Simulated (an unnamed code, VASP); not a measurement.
Y2SbN in VASP and in the unnamed code

```
CELL_PARAMETERS angstrom
3.96457 0.00000 0.00000
0.00000 3.96457 0.00000
0.00000 0.00000 5.66958
ATOMIC_POSITIONS crystal
Y 0.00000 0.00000 0.00000
Y 0.50000 0.50000 0.50000
Sb 0.00000 0.00000 0.50000
N 0.50000 0.50000 0.00000
```

Alike in both runs: functional PBEsol; k mesh 10 × 10 × 8; occupations fermi-dirac, width 0.15 eV; no spin polarisation.

The unnamed code relaxed the structure, and its values are those at the end. VASP's run is a single point on that final structure, the one shown.

|  | VASP | unnamed code |
| --- | --- | --- |
| version | VASP 6.6.1 | unnamed code |
| potentials or method | VASP PAW PBE potentials, release 64 (Y_sv, Sb, N) | scalar-relativistic, plane waves, PAW |
| plane-wave cutoff (eV) | 520 | 420 |
| valence electrons in the cell | 32 | 42 |

|  | VASP | unnamed code | unnamed code less VASP |
| --- | --- | --- | --- |
| gap on the k mesh at the Fermi level (eV) | none | none | - |
| pressure (GPa) | 0.0 | 0.0 | +0.01 |

VASP's potentials were made for PBE, not for PBEsol. A gap of «none» marks a metal or a gap that the smearing closes. VASP's potentials hold 32 valence electrons a cell and the unnamed code's 42, so a difference there can come from the potentials and not from the codes.

Neither program's run includes spin-orbit coupling.
